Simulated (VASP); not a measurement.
# S (C2/m) in VASP: single point with PBEsol

Aim: the single point of S with PBEsol.

Everything below comes from runs of VASP 6.6.1. Logs are shortened: lines on timing, memory, paths and dates and some standing lists are left out, and cuts for length are marked.

**1. The cell of the first run**

Symmetry: C2/m, No. 12, monoclinic system. The conventional cell has a = 7.444 Å, b = 5.999 Å, c = 3.354 Å, α = 90.00°, β = 113.73°, γ = 90.00°. Within 4.4 Å of S (site symmetry 2/m) lie 2 S at 3.35 Å.

**2. Single point, PBEsol**

The input, INCAR:

```
PREC = Accurate
ENCUT = 500
EDIFF = 1E-6
ISMEAR = 1
SIGMA = 0.15
LREAL = False
LASPH = True
NELM = 120
ALGO = Normal
ISIF = 2
LWAVE = False
LCHARG = False
GGA = PS
NBANDS = 9
GGA_COMPAT = False
```

The input, KPOINTS:

```
Automatic mesh
0
Gamma
  4 4 6
```

The input, POSCAR:

```
S
1.0
    3.7219010000     -2.9995530000      0.0000000000
    3.7219010000      2.9995530000      0.0000000000
   -1.3495300000      0.0000000000      3.0699800000
S
1
Direct
    0.8937950000      0.1062050000      0.5000000000
```

Potentials or basis: VASP PAW PBE potentials, release 64 (S).

The run is started by

```console
cat potpaw_PBE.64/S/POTCAR > POTCAR
mpirun -np 1 vasp_std > vasp.out
```

OUTCAR:

```text
PREC = Accurate
   ENCUT = 500
   EDIFF = 1E-6
   ISMEAR = 1
   LREAL = False
   LASPH = True
   NELM = 120
   ISIF = 2
   GGA = PS

 ion  position               nearest neighbor table
   1  0.894  0.106  0.500-

  LATTYP: Found a base centered monoclinic cell.
 ALAT       =     7.4438020000
 B/A-ratio  =     0.8059196094
 C/A-ratio  =     0.4505099523
 COS(beta)  =    -0.4024235067

  Lattice vectors:

 A1 = (   3.7219010000,  -2.9995530000,   0.0000000000)
 A2 = (   3.7219010000,   2.9995530000,   0.0000000000)
 A3 = (  -1.3495300000,   0.0000000000,   3.0699800000)

Analysis of symmetry for initial positions (statically):
=====================================================================
 Subroutine PRICEL returns:
 Original cell was already a primitive cell.

 Routine SETGRP: Setting up the symmetry group for a
 base centered monoclinic supercell.

 Subroutine GETGRP returns: Found  4 space group operations
 (whereof  2 operations were pure point group operations)
 out of a pool of  4 trial point group operations.

The static configuration has the point symmetry C_2 .
 The point group associated with its full space group is C_2h.

Analysis of symmetry for dynamics (positions and initial velocities):
=====================================================================
 Subroutine PRICEL returns:
 Original cell was already a primitive cell.

 Routine SETGRP: Setting up the symmetry group for a
 base centered monoclinic supercell.

 Subroutine GETGRP returns: Found  4 space group operations
 (whereof  2 operations were pure point group operations)
 out of a pool of  4 trial point group operations.

The dynamic configuration has the point symmetry C_2 .
 The point group associated with its full space group is C_2h.

 Subroutine INISYM returns: Found  4 space group operations
 (whereof  2 operations are pure point group operations),
 and found     1 'primitive' translations

----------------------------------------------------------------------------------------

                                     Primitive cell

  volume of cell :      68.5468

  direct lattice vectors                    reciprocal lattice vectors
     3.721901000 -2.999553000  0.000000000     0.134339952 -0.166691504  0.059054390
     3.721901000  2.999553000  0.000000000     0.134339952  0.166691504  0.059054390
    -1.349530000  0.000000000  3.069980000     0.000000000  0.000000000  0.325735021

  length of vectors
     4.780153267  4.780153267  3.353506884     0.222082644  0.222082644  0.325735021

  position of ions in fractional coordinates (direct lattice)
     0.893795000  0.106205000  0.500000000

  ion indices of the primitive-cell ions
   primitive index   ion index
                 1           1

----------------------------------------------------------------------------------------

 KPOINTS: Automatic mesh

Automatic generation of k-mesh.
 Grid dimensions read from file:
 generate k-points for:    4    4    6

 Generating k-lattice:

  Cartesian coordinates                     Fractional coordinates (reciprocal lattice)
     0.033584988 -0.041672876  0.014763597     0.250000000  0.000000000  0.000000000
     0.033584988  0.041672876  0.014763597     0.000000000  0.250000000  0.000000000
     0.000000000  0.000000000  0.054289170     0.000000000  0.000000000  0.166666667

  Length of vectors
     0.055520661  0.055520661  0.054289170

  Shift w.r.t. Gamma in fractional coordinates (k-lattice)
     0.000000000  0.000000000  0.000000000

 Subroutine IBZKPT returns following result:
 ===========================================

 Found     34 irreducible k-points:

 Following reciprocal coordinates:
            Coordinates               Weight
  0.000000  0.000000  0.000000      1.000000
  0.250000 -0.000000 -0.000000      4.000000
  0.500000 -0.000000 -0.000000      2.000000
  0.250000  0.250000 -0.000000      2.000000
  0.500000  0.250000  0.000000      4.000000
 -0.250000  0.250000  0.000000      2.000000
[... 16 lines left out ...]
  0.500000  0.250000  0.333333      4.000000
 -0.250000  0.250000  0.333333      4.000000
 [... further k-points ...]
   k-points           NKPTS =     34   k-points in BZ     NKDIM =     34   number of bands    NBANDS=      9
   number of dos      NEDOS =    301   number of ions     NIONS =      1
   total plane-waves  NPLWV =  31104
   dimension x,y,z NGX =    36 NGY =   36 NGZ =   24
   dimension x,y,z NGXF=    72 NGYF=   72 NGZF=   48
   ions per type =               1
   NGX,Y,Z   is equivalent  to a cutoff of  12.52, 12.52, 11.90 a.u.
   NGXF,Y,Z  is equivalent  to a cutoff of  25.04, 25.04, 23.80 a.u.
 SYSTEM =  unknown system
   PREC   = accura    normal or accurate (medium, high low for compatibility)
   ISTART =      0    job   : 0-new  1-cont  2-samecut
   ICHARG =      2    charge: 1-file 2-atom 10-const
   ISPIN  =      1    spin polarized calculation?
   LNONCOLLINEAR =      F non collinear calculations
   LSORBIT =      F    spin-orbit coupling
   LASPH  =      T    aspherical Exc in radial PAW
   ENCUT  =  500.0 eV  36.75 Ry    6.06 a.u.   8.72  8.72  6.11*2*pi/ulx,y,z
   NELM   =    120;   NELMIN=  2; NELMDL= -5     # of ELM steps
   EDIFF  = 0.1E-05   stopping-criterion for ELM
   LREAL  =      F    real-space projection
   EDIFFG = 0.1E-04   stopping-criterion for IOM
   NSW    =      0    number of steps for IOM
   IBRION =     -1    ionic relax: 0-MD 1-quasi-New 2-CG
   NFREE  =      0    steps in history (QN), initial steepest desc. (CG)
   ISIF   =      2    stress and relaxation
   ISYM   =      2    0-nonsym 1-usesym 2-fastsym
   POTIM  = 0.5000    time-step for ionic-motion
   TEBEG  =    0.0;   TEEND  =   0.0 temperature during run
   PSTRESS=    0.0 pullay stress
   NELECT =       6.0000    total number of electrons
   NUPDOWN=      -1.0000    fix difference up-down
   EMIN   =  10.00;   EMAX   =-10.00  energy-range for DOS
   EFERMI =   0.00;   METHOD = LEGACY
   ISMEAR =     1;   SIGMA  =   0.15  broadening in eV -4-tet -1-fermi 0-gaus
   EFERMI_NEDOS =   21; number of points for ismear=-14 and -15
   IALGO  =     38    algorithm
   IMIX   =      4    mixing-type and parameters
     AMIX     =   0.40;   BMIX     =  1.00
     AMIX_MAG =   1.60;   BMIX_MAG =  1.00
  volume/ion in A,a.u.               =      68.55       462.58
  Fermi-wavevector in a.u.,A,eV,Ry     =   0.726880  1.373605  7.188707  0.528355
  Thomas-Fermi vector in A             =   1.817964
   LORBIT       =      0    0 simple, 1 ext, 2 COOP (PROOUT), +10 PAW based schemes
   GGA     = PS    functional components
   LHFCALC =     F    Hartree Fock is set to
   AEXX    =    0.0000 exact exchange contribution
   IVDW    =     0    specifies the selected vdW correction
   LEPSILON=     F    determine dielectric tensor
   LRPA    =     F    only Hartree local field effects (RPA)
 non-spin polarized calculation
 Methfessel and Paxton  Order N= 1 SIGMA  =   0.15
  energy-cutoff  :      500.00
  volume of cell :       68.55
 maximum number of plane-waves:      1756
 NGX is ok and might be reduce to    36
   NGX = 17   NGY = 17   NGZ = 13

 number of electron       5.9999999 magnetization

 Free energy of the ion-electron system (eV)
  ---------------------------------------------------
  ext. energy  EPLUGINS =         0.00000000
  ---------------------------------------------------
  free energy    TOTEN  =        -1.13411756 eV

  energy without entropy =       -1.13351049  energy(sigma->0) =       -1.13391521

 E-fermi :  -3.9862     XC(G=0):  -5.0815

 val. band max:       -3.9884450723   @ k =  -0.2500   0.0000   0.3333
 cond. band min:      -3.9708968879   @ k =   0.0000   0.0000   0.3333
 fundamental gap:      0.0175481844
 Fermi energy:        -3.9862087272

 k-point     1 :       0.0000    0.0000    0.0000
  band No.  band energies     occupation
      1     -14.9244      2.00000
      2      -4.2695      2.02252
      3      -4.2229      2.04816
      4      -2.9349     -0.00000
      5       1.7082      0.00000
      6       4.8910      0.00000
      7       6.3229      0.00000
      8       8.3152      0.00000
      9       9.1206      0.00000

 k-point     2 :       0.2500   -0.0000   -0.0000
  band No.  band energies     occupation
      1     -14.9041      2.00000
      2      -4.5511      2.00000
      3      -4.2237      2.04768
      4      -2.9459     -0.00000
      5       2.4539      0.00000
      6       4.9722      0.00000
      7       6.2102      0.00000
      8       7.2670      0.00000
      9       8.7597      0.00000

 k-point     3 :       0.5000   -0.0000   -0.0000
  band No.  band energies     occupation
      1     -14.8835      2.00000
      2      -4.8171      2.00000
      3      -4.2023      2.06038
      4      -2.9567     -0.00000
      5       3.5972      0.00000
      6       4.3420      0.00000
      7       6.1509      0.00000
      8       6.8421      0.00000
      9       9.6476      0.00000

 k-point     4 :       0.2500    0.2500   -0.0000
  band No.  band energies     occupation
      1     -14.8855      2.00000
      2      -4.5256      2.00000
      3      -4.4656      2.00006
      4      -2.9577     -0.00000
      5       2.9366      0.00000
      6       5.3670      0.00000
      7       5.7416      0.00000
      8       6.2291      0.00000
      9      10.3262      0.00000

 k-point     5 :       0.5000    0.2500    0.0000
  band No.  band energies     occupation
      1     -14.8650      2.00000
      2      -4.7614      2.00000
      3      -4.4628      2.00007
      4      -2.9686     -0.00000
      5       3.7977      0.00000
      6       4.5976      0.00000
      7       6.0330      0.00000
      8       6.6803      0.00000
      9       9.6831      0.00000

 k-point     6 :      -0.2500    0.2500    0.0000
  band No.  band energies     occupation
      1     -14.8839      2.00000
      2      -4.5417      2.00000
      3      -4.4981      2.00002
      4      -2.9569     -0.00000
      5       3.2394      0.00000
      6       5.2353      0.00000
      7       5.6858      0.00000
      8       6.6447      0.00000
      9       9.7430      0.00000
[... 169 lines left out ...]
 k-point    21 :      -0.2500    0.0000    0.3333
  band No.  band energies     occupation
      1     -14.4799      2.00000
      2      -5.2344      2.00000
      3      -3.9884      1.02523
      4      -3.9590      0.69805
      5       3.5502      0.00000
      6       5.3689      0.00000
      7       6.1604      0.00000
      8       7.2188      0.00000
      9       8.5997      0.00000

 k-point    22 :       0.2500    0.2500    0.3333
  band No.  band energies     occupation
      1     -14.4477      2.00000
      2      -5.2546      2.00000
      3      -4.1829      2.06887
      4      -4.1224      2.02546
      5       4.5504      0.00000
      6       5.5472      0.00000
      7       5.6687      0.00000
      8       7.2426      0.00000
      9       9.1558      0.00000

 k-point    23 :       0.5000    0.2500    0.3333
  band No.  band energies     occupation
      1     -14.4478      2.00000
      2      -5.2435      2.00000
      3      -4.1762      2.07040
      4      -4.1348      2.04829
      5       4.5160      0.00000
      6       5.0884      0.00000
      7       6.0809      0.00000
      8       7.6493      0.00000
      9       9.0305      0.00000

 k-point    24 :      -0.2500    0.2500    0.3333
  band No.  band energies     occupation
      1     -14.4631      2.00000
      2      -5.2335      2.00000
      3      -4.2122      2.05469
      4      -3.9497      0.60109
      5       4.2908      0.00000
      6       5.1247      0.00000
      7       6.0836      0.00000
      8       7.7387      0.00000
      9       8.6681      0.00000

 [... further k-points ...]

------------------------ aborting loop because EDIFF is reached ----------------------------------------

  FORCE on cell =-STRESS in cart. coord.  units (eV):
  Direction    XX          YY          ZZ          XY          YZ          ZX
  --------------------------------------------------------------------------------------
  -------------------------------------------------------------------------------------
  Total       -1.0275705     -0.1782314     -4.1251098      0.0000000      0.0000000      1.7673981
  in kB      -24.0179153     -4.1658899    -96.4182401      0.0000000      0.0000000     41.3102739
  external PRESSURE =     -41.5340151 kB  Pullay stress =       0.0000000 kB

 VOLUME and BASIS-vectors are now :
 -----------------------------------------------------------------------------
  energy-cutoff  :      500.00
  volume of cell :       68.55
      direct lattice vectors                 reciprocal lattice vectors
     3.721901000 -2.999553000  0.000000000     0.134339952 -0.166691504  0.059054390
     3.721901000  2.999553000  0.000000000     0.134339952  0.166691504  0.059054390
    -1.349530000  0.000000000  3.069980000     0.000000000  0.000000000  0.325735021

 POSITION                                       TOTAL-FORCE (eV/Angst)
 -----------------------------------------------------------------------------------
      3.04714     -2.36242      1.53499         0.000000      0.000000      0.000000
 -----------------------------------------------------------------------------------
    total drift:                               -0.000000     -0.000004      0.000000

  FREE ENERGIE OF THE ION-ELECTRON SYSTEM (eV)
  ---------------------------------------------------
  free  energy   TOTEN  =        -1.1341175647 eV

  energy  without entropy=       -1.1335104935  energy(sigma->0) =       -1.13391521
```

It took 6.8 s on 1 thread of Intel Xeon 6975P-C (Granite Rapids), shared host; peak memory 0.17 GiB.

Results:

- Free energy: -1.1341 eV
- Pressure: -4.2 GPa
- Band gap on the k mesh: zero (band 3 reaches -3.87 eV, above the bottom of band 4 at -4.13 eV)

Stress tensor (GPa, compression positive):
```
-2.40  0.00  4.13
 0.00 -0.42  0.00
 4.13  0.00 -9.64
```

Caveat: the PAW data sets were made with another functional, which shifts forces and pressure a little.
